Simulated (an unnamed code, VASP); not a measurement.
**CaGe4N: VASP beside the unnamed code**

```
CELL_PARAMETERS angstrom
0.00000 3.83605 3.83605
3.83605 0.00000 3.83605
3.83605 3.83605 0.00000
ATOMIC_POSITIONS crystal
Ca 0.00000 0.00000 0.00000
Ge 0.12718 0.62427 0.62427
Ge 0.62427 0.62427 0.62427
Ge 0.62427 0.12718 0.62427
Ge 0.62427 0.62427 0.12718
N 0.25000 0.25000 0.25000
```

Change from the starting cell: species swapped into the ZrZnNi4 type (F-43m, No. 216).

Alike in both runs: functional PBE; k mesh 8 × 8 × 8; occupations gaussian, width 0.1 eV; no spin polarisation.

The unnamed code relaxed the structure, and its values are those at the end. VASP's run is a single point on that final structure, the one shown.

```csv
,VASP,unnamed code
version,VASP 6.6.1,unnamed code
potentials or method,"VASP PAW PBE potentials, release 64 (Ca_sv, Ge_d, N)","scalar-relativistic, plane waves, PAW"
plane-wave cutoff (eV),520,420
valence electrons in the cell,71,71
```

The unnamed code gave:

```
gap on the k mesh at the Fermi level (eV) : none
pressure (GPa)                            : 0.0
```

Problem. What did VASP give for the same quantities?

Solution. gap on the k mesh at the Fermi level (eV): none; pressure (GPa): 0.1.

A gap of «none» marks a metal or a gap that the smearing closes.

Run times:

- unnamed code: 174 s of wall time on 1 thread of an Intel Xeon at 2.5 GHz (Skylake/Cascade Lake), started by `dft run input.yaml --threads 1 --pin off --max-ram 2560MiB --backend cpu --events-out ev --progress --plain --runs-dir out`.

Each run was timed once on a shared host, so it is rough. The unnamed code's time covers its whole relaxation, of 7 steps. The unnamed code was a development build. These times show the scale of the cost.
